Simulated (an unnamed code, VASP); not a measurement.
# One calculation of Mg3BiSb, two programs

```
CELL_PARAMETERS angstrom
4.63011 0.00000 0.00000
0.00000 4.63011 0.00000
0.00000 0.00000 6.95307
ATOMIC_POSITIONS crystal
Mg 0.50000 0.50000 0.00973
Mg 0.00000 0.50000 0.38064
Mg 0.50000 0.00000 0.38064
Sb 0.50000 0.50000 0.60843
Bi 0.00000 0.00000 0.08057
```

Alike in both runs: task relaxation of cell and atoms; functional PBE; k mesh 8 × 8 × 6; occupations gaussian, width 0.1 eV; no spin polarisation.

```csv
,VASP,unnamed code
version,VASP 6.6.1,unnamed code
potentials or method,"VASP PAW PBE potentials, release 64 (Mg, Sb, Bi_d)","scalar-relativistic, plane waves, PAW"
plane-wave cutoff (eV),600,420
valence electrons in the cell,26,60
```

The unnamed code gave:

* gap on the k mesh at the Fermi level, each at its own relaxed structure (eV): none
* relaxed volume (Å³/atom): 29.65
* relaxed length of the cell vector where the two differ most in proportion (Å): 6.996

What did VASP give for the same quantities?

gap on the k mesh at the Fermi level, each at its own relaxed structure (eV): none; relaxed volume (Å³/atom): 29.64; relaxed length of the cell vector where the two differ most in proportion (Å): 7.013.

A gap of «none» marks a metal or a gap that the smearing closes. VASP's potentials hold 26 valence electrons a cell and the unnamed code's 60, so a difference there can come from the potentials and not from the codes.

Neither program's run includes spin-orbit coupling.

Time and hardware:

- unnamed code: 98 s of wall time on 1 thread of an Arm Neoverse V2, started by `dft run input.yaml --threads 1 --pin off --max-ram 2560MiB --backend cpu --events-out ev --progress --plain --runs-dir out`.

Each time is that of a single run on a host shared with other jobs, which can slow it. The unnamed code's time covers its whole relaxation, of 4 steps. The unnamed code was a development build.
